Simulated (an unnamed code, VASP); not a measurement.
## HfWF3: VASP beside the unnamed code

INCAR

```
SYSTEM = HfWF3
  PREC = Accurate
  ENCUT = 600
  EDIFF = 1E-7
  ISMEAR = 0
  SIGMA = 0.1
  LREAL = .False.
  LASPH = .True.
  NELM = 60
  ALGO = Normal
  ISIF = 3
  LWAVE = .False.
  LCHARG = .False.
  GGA = PE
  IBRION = 2
  NSW = 90
  EDIFFG = -0.04
```

The input KPOINTS:

```
regular mesh
0
Gamma
  4 4 4
  0 0 0
```

The input POSCAR:

```
HfWF3
1.0
    4.0088546700      0.0000000000      0.0000000000
    0.0000000000      4.0088546700      0.0000000000
    0.0000000000      0.0000000000      4.0088546700
Hf W F
1 1 3
Direct
    0.5000000000      0.5000000000      0.5000000000
    0.0000000000      0.0000000000      0.0000000000
    0.5000000000      0.0000000000      0.0000000000
    0.0000000000      0.5000000000      0.0000000000
    0.0000000000      0.0000000000      0.5000000000
```

Input for the unnamed code:

```yaml
crystal:
  lattice:
    - [4.00885467, 0.0, 0.0]
    - [0.0, 4.00885467, 0.0]
    - [0.0, 0.0, 4.00885467]
  atoms:
    - { symbol: Hf, position: [0.5, 0.5, 0.5] }
    - { symbol: W, position: [0.0, 0.0, 0.0] }
    - { symbol: F, position: [0.5, 0.0, 0.0] }
    - { symbol: F, position: [0.0, 0.5, 0.0] }
    - { symbol: F, position: [0.0, 0.0, 0.5] }
basis:
  ecutwfc: 420
kpoints:
  mp_grid: { grid: [4, 4, 4] }
hamiltonian:
  xc: pbe
scf:
  occupations: { method: gaussian, width: 0.1 }
  lower_state_search: "off"
output:
  forces: true
  stress: true
  eigenvalues: true
relax:
  adjacent_minimum: "off"
  f_tol: 0.04
  max_steps: 70
  cell: { stress_tol: 0.4 }
```

Change from the starting cell: species swapped into the DyRu3C type (Pm-3m, No. 221).

Alike in both runs: task relaxation of cell and atoms; functional PBE; k mesh 4 × 4 × 4; occupations gaussian, width 0.1 eV; no spin polarisation.

|  | VASP | unnamed code |
| --- | --- | --- |
| version | VASP 6.6.1 | unnamed code |
| potentials or method | VASP PAW PBE potentials, release 64 (Hf_pv, W_sv, F), cutoff 600 eV | scalar-relativistic, plane waves, PAW |
| valence electrons in the cell | 45 | 61 |

The unnamed code gave:

| Property | Result |
| --- | --- |
| gap on the k mesh at the Fermi level, each at its own relaxed structure (eV) | none |
| relaxed volume (Å³/atom) | 15.19 |
| relaxed cell length with the largest relative difference (Å) | 4.234 |

Task: What did VASP give for the same quantities?

Result: gap on the k mesh at the Fermi level, each at its own relaxed structure (eV): none; relaxed volume (Å³/atom): 15.27; relaxed cell length with the largest relative difference (Å): 4.242.

A gap of «none» marks a metal or a gap that the smearing closes. VASP's potentials hold 45 valence electrons a cell and the unnamed code's 61, so a difference there can come from the potentials and not from the codes.

The k mesh is coarse, so the values compare programs but aren't converged. Spin-orbit coupling is off throughout. Noted on VASP's run: the volume moved by over 15 %.

How long it took:

- unnamed code: 11 s of wall time on 1 thread of an Intel Xeon Platinum 8375C (Ice Lake), started by `dft run input.yaml --threads 1 --pin off --max-ram 2048MiB --backend cpu --events-out ev --progress --plain --runs-dir out`.

Each run was timed once on a host shared with other jobs, which can slow it. The unnamed code's time covers its whole relaxation, of 6 steps. The unnamed code was a development build. These times show the scale of the cost.
